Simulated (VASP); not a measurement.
Set up this calculation in VASP 6.6.1, as the native input.

```
Task                   : single point
Functional             : PBEsol
Potentials or basis    : VASP PAW PBE potentials, release 64 (Al)
Cutoff                 : 400 eV
k mesh                 : 1 × 1 × 1
Occupations            : fermi-dirac, width 0.15 eV
Spin                   : no spin polarisation
Dipole correction      : no
Further INCAR settings : LREAL = Auto; ALGO = Normal; EDIFF = 1e-06; NBANDS = 68
```

The structure of Al (a cell with a defect) lies in POSCAR:

```
Al
1.0
    8.1000000000      0.0000000000      0.0000000000
    0.0000000000      8.1000000000      0.0000000000
    0.0000000000      0.0000000000      8.1000000000
Al
31
Direct
    0.5022041975     -0.0002051852      0.0017339506
    0.7467550617      0.2536835802     -0.0026207407
    0.8750635802     -0.0002060494      0.3745858025
   -0.0019792593     -0.0002034568      0.0080083951
    0.2511232099      0.2626562963     -0.0014688889
    0.4949032099      0.4997919753     -0.0055709877
    0.7467554321      0.7459033333     -0.0026202469
    0.2416630864     -0.0002058025      0.2516249383
    0.4978529630      0.2536840741      0.2462829630
    0.7474280247      0.4997944444      0.2469566667
    0.5084779012     -0.0002034568      0.4975508642
    0.7405276543      0.2686228395      0.5091245679
    0.7520937037     -0.0002059259      0.7411998765
    0.0040474074      0.4997923457     -0.0074049383
    0.2511217284      0.7369333333     -0.0014680247
    0.0095969136      0.2686254321      0.2400527160
    0.2570561728      0.4997927160      0.2455985185
    0.4978541975      0.7459038272      0.2462827160
    0.2522690123      0.2536809877      0.5028977778
    0.4930674074      0.4997922222      0.5035780247
    0.7405260494      0.7309634568      0.5091237037
    0.2479261728     -0.0002051852      0.7474548148
    0.4990017284      0.2626567901      0.7506519753
    0.7460718519      0.4997920988      0.7565841975
    0.0095965432      0.7309614815      0.2400509877
    0.0026939506      0.4997937037      0.5022237037
    0.2522688889      0.7459079012      0.5028970370
    0.0033686420      0.2536800000      0.7517991358
    0.2552219753      0.4997941975      0.7547522222
    0.4990020988      0.7369320988      0.7506500000
    0.0033683951      0.7459090123      0.7517976543
```

These files were run (other wordings do the same):

INCAR

```
SYSTEM = Al
PREC = Accurate ; ENCUT = 400
EDIFF = 1E-6 ; ISMEAR = -1
SIGMA = 0.15 ; LREAL = Auto
LASPH = .True. ; NELM = 120
ALGO = Normal ; ISIF = 2
LWAVE = .False. ; LCHARG = .True.
GGA = PS ; LELF = .True.
LVHAR = .True. ; NBANDS = 68
GGA_COMPAT = .False.
```

KPOINTS

```
Automatic mesh
0
Gamma
  1 1 1
  0 0 0
```

Potentials or basis: VASP PAW PBE potentials, release 64 (Al).

Command:

```bash
$ cat potpaw_PBE.64/Al/POTCAR > POTCAR
$ mpirun -np 1 vasp_gam > vasp.out
```

Results of the run:

```
Pressure               : -3.1 GPa
Largest force          : 0.017 eV/Å
Band gap on the k mesh : zero (an odd number of electrons rules out a gap without spin polarisation)
```

Caveat: the k points lie up to 0.78 Å⁻¹ apart, too coarse for converged energies and pressures of a metal; the PAW data sets were made with another functional, which shifts forces and pressure a little.

Wall time 49 s on 1 thread of Intel Xeon 8481C, on a shared host, peak memory 0.39 GiB.
